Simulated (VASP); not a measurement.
Here is a VASP 6.6.1 calculation.

File INCAR:

```
SYSTEM = PaSi
ALGO     = Normal         ! electronic algorithm
EDIFF    = 1E-7           ! SCF threshold, eV
ENCUT    = 520            ! plane-wave cutoff, eV
GGA      = PE             ! functional
ISIF     = 2              ! what is computed and relaxed
ISMEAR   = 0              ! smearing method
ISPIN    = 2              ! spin polarisation
LASPH    = .TRUE.         ! aspherical terms in the spheres
LCHARG   = .TRUE.         ! write CHGCAR
LDAU     = .TRUE.         ! DFT+U
LDAUJ    = 0 0          
LDAUL    = 3 -1           ! shell
LDAUPRINT= 1            
LDAUTYPE = 2            
LDAUU    = 3 0            ! U, eV
LELF     = .TRUE.         ! ELF
LMAXMIX  = 6              ! l up to which the mixer works
LORBIT   = 11             ! projections on sites
LREAL    = .FALSE.        ! projectors in reciprocal space
LVHAR    = .TRUE.       
LWAVE    = .FALSE.        ! write WAVECAR
MAGMOM   = 0.94 0         ! initial moments
NBANDS   = 20             ! bands
NELM     = 150            ! most SCF steps
PREC     = Accurate       ! precision mode
SIGMA    = 0.05           ! smearing width, eV
```

The input KPOINTS:

```
k-points
0
G
  10 10 10
  0 0 0
```

File POSCAR:

```
PaSi
1.0
    0.0000000000      2.9493224418      2.9493224418
    2.9493224418      0.0000000000      2.9493224418
    2.9493224418      2.9493224418      0.0000000000
Pa Si
1 1
Direct
    0.5000000000      0.5000000000      0.5000000000
   -0.0135624371      0.0135624371      0.0135624371
```

Potentials or basis: VASP PAW PBE potentials, release 64 (Pa, Si).

Launch:

```sh
$ cat potpaw_PBE.64/Pa/POTCAR potpaw_PBE.64/Si/POTCAR > POTCAR
$ mpirun -np 1 vasp_std > vasp.out
```

**Question.** What does it give for the pressure?

**Answer.** -6.9 GPa.

**Question.** Predict the net moment.

**Answer.** 0.00 μB per cell.

Forces on the atoms (eV/Å):
```
Pa   0.574  0.000  0.000
Si  -0.574  0.000  0.000
```

Caveat: the cell differs from its parent crystal (atom 2 (Si) moved 0.08 Å along x); the cell stands under tension; the U is typed as a test and isn't derived for this compound.

The PBE+U single point behind this (2 atoms in its input) took 2.4 min of wall time on one MPI rank of Intel Xeon Platinum 8559C (Emerald Rapids). The host was shared with other jobs.
